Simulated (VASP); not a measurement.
A run of VASP 6.6.1 is set up as follows.

INCAR

```
PREC = Accurate ; ENCUT = 500
EDIFF = 1E-6 ; ISMEAR = 0
SIGMA = 0.01 ; LREAL = F
LASPH = T ; NELM = 120
ALGO = Normal ; ISIF = 2
LWAVE = F ; LCHARG = F
NBANDS = 17 ; GGA_COMPAT = F
```

Contents of KPOINTS:

```
regular mesh
0
Gamma
  8 8 8
```

POSCAR

```
PbSe
1.0
    0.0000000000      3.0203661639      3.0203661639
    3.0203661639      0.0000000000      3.0203661639
    3.0203661639      3.0203661639      0.0000000000
Pb Se
1 1
Direct
    0.0000000000      0.0000000000      0.0000000000
    0.5000000000      0.5000000000      0.5000000000
```

Potentials or basis: VASP PAW LDA potentials, release 64 (Pb_d, Se).

The run is started by

```console
$ cat potpaw_LDA.64/Pb_d/POTCAR potpaw_LDA.64/Se/POTCAR > POTCAR
$ mpirun -np 1 vasp_std > vasp.out
```

Q: What does it give for the band gap on the k mesh?

A: 0.02 eV.

Q: Estimate the pressure.

A: 0.1 GPa.

Caveat: spin-orbit coupling is left out, which moves the levels of the heavy elements. A k mesh can miss the band edges.

The LDA single point behind this (2 atoms in its input) took 17 s of wall time on one MPI rank of Intel Xeon 8481C. The host was shared with other jobs.
